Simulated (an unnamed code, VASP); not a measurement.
AgCl: VASP beside the unnamed code

The input POSCAR:

```
AgCl
1.0
    0.0000000000      2.7350000000      2.7350000000
    2.7350000000      0.0000000000      2.7350000000
    2.7350000000      2.7350000000      0.0000000000
Ag Cl
1 1
Direct
    0.0000000000      0.0000000000      0.0000000000
    0.5000000000      0.5000000000      0.5000000000
```

File INCAR.step1:

```
ALGO = Normal ; EDIFF = 1E-5
ENCUT = 520 ; GGA = PE
ISIF = 2 ; ISMEAR = -1
LASPH = T ; LCHARG = F
LREAL = F ; LWAVE = T
NBANDS = 16 ; NELM = 80
PREC = Accurate ; SIGMA = 0.05
```

File INCAR.step2:

```
AEXX = 0.25 ; ALGO = Normal
EDIFF = 1E-7 ; ENCUT = 520
GGA = PE ; HFSCREEN = 0.2
ISIF = 2 ; ISMEAR = -1
ISTART = 1 ; LASPH = T
LCHARG = F ; LHFCALC = T
LREAL = F ; LWAVE = F
NBANDS = 16 ; NELM = 80
PREC = Accurate ; PRECFOCK = Normal
SIGMA = 0.05
```

The input KPOINTS:

```
k-points
0
Gamma
  4 4 4
```

input.yaml

```yaml
crystal:
  lattice:
    - [0.0, 2.735, 2.735]
    - [2.735, 0.0, 2.735]
    - [2.735, 2.735, 0.0]
  atoms:
    - { symbol: Ag, position: [0.0, 0.0, 0.0] }
    - { symbol: Cl, position: [0.5, 0.5, 0.5] }
hamiltonian:
  xc: { exchange: pbe, correlation: pbe, exx: { coeff: 0.25, omega: 0.2 } }
  pseudopotentials: { kind: paw }
kpoints:
  mp_grid: { grid: [4, 4, 4] }
scf:
  occupations: { method: fermi_dirac, width: 0.05 }
output:
  forces: true
  stress: true
  eigenvalues: true
```

Alike in both runs: task single point; functional PBE-based screened hybrid with a share of 0.25 of exact exchange and HFSCREEN = 0.2; k mesh 4 × 4 × 4; occupations fermi-dirac, width 0.05 eV; no spin polarisation.

```csv
,VASP,unnamed code
version,VASP 6.6.1,unnamed code
potentials or method,"VASP PAW PBE potentials, release 64 (Ag, Cl)",unnamed-code PAW
plane-wave cutoff (eV),520,420
valence electrons in the cell,18,26
```

The unnamed code gave:

```
gap on the k mesh at the Fermi level (eV) : 2.43
least direct gap on the mesh (eV)         : 4.84
pressure (GPa)                            : 3.8
```

Q: Which values does VASP return?

A: gap on the k mesh at the Fermi level (eV): 2.41; least direct gap on the mesh (eV): 4.83; pressure (GPa): 3.6.

VASP's potentials were made for PBE, not for PBE-based screened hybrid. VASP's potentials hold 18 valence electrons a cell and the unnamed code's 26, so a difference there can come from the potentials and not from the codes.

The k mesh is coarse, so the values compare programs but aren't converged.

Run times:

- unnamed code: 6.1 s of wall time on 2 threads of an Arm Neoverse V2, started by `dft run input.yaml --threads 2 --pin off --max-ram 5632MiB --backend cpu --events-out ev --progress --plain --runs-dir out`.

Each run was timed once on a shared host, so it is rough. A time includes anything else that the run computed. The unnamed code was a development build.
